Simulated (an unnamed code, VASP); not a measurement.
AlSi8Ni6 in VASP and in the unnamed code

```
CELL_PARAMETERS angstrom
0.00000 3.39706 5.59850
5.13841 0.00000 5.59850
5.13841 3.39706 0.00000
ATOMIC_POSITIONS crystal
Si 0.24541 0.32785 0.46244
Si 0.78236 0.79091 0.99939
Si 0.21755 0.18989 0.02725
Si 0.74648 0.66163 0.49833
Si 0.14660 0.76271 0.57322
Si 0.67158 0.23773 0.09820
Si 0.30689 0.71483 0.93791
Si 0.85800 0.27197 0.38681
Al 0.53138 0.29169 0.71343
Ni 0.70342 0.97919 0.54139
Ni 0.30672 0.99333 0.48571
Ni 0.75910 0.54095 0.93809
Ni 0.01683 0.77863 0.22797
Ni 0.45903 0.72190 0.26369
Ni 0.98111 0.19981 0.78578
```

Alike in both runs: task single point; functional PBEsol; k mesh 4 × 4 × 4; occupations methfessel-paxton of order 1, width 0.1 eV; no spin polarisation.

|  | VASP | unnamed code |
| --- | --- | --- |
| version | VASP 6.6.1 | unnamed code |
| potentials or method | VASP PAW PBE potentials, release 64 (Si, Al, Ni) | plane-wave PAW DFT |
| plane-wave cutoff (eV) | 520 | 420 |
| valence electrons in the cell | 95 | 143 |

VASP gave:

```
rms of the force components (eV/Å) : 0.053
```

Task: Estimate the unnamed code's values.

Result: rms of the force components (eV/Å): 0.054.

VASP's potentials were made for PBE, not for PBEsol, and the unnamed code warns of the same on its side. Atom by atom the forces differ by 0.007 eV/Å (rms over components). VASP's potentials hold 95 valence electrons a cell and the unnamed code's 143, so a difference there can come from the potentials and not from the codes. The unnamed code's warnings: structure snapped to symmetry.

Time and hardware:

- unnamed code: 2.8 s of wall time on 1 NVIDIA H100 GPU, with 2 threads of an AMD EPYC 7R13 (Zen 3).

Each run was timed once on a shared host, so it is rough. A run may also have computed things that aren't shown. The unnamed code was a development build. These times show the scale of the cost.
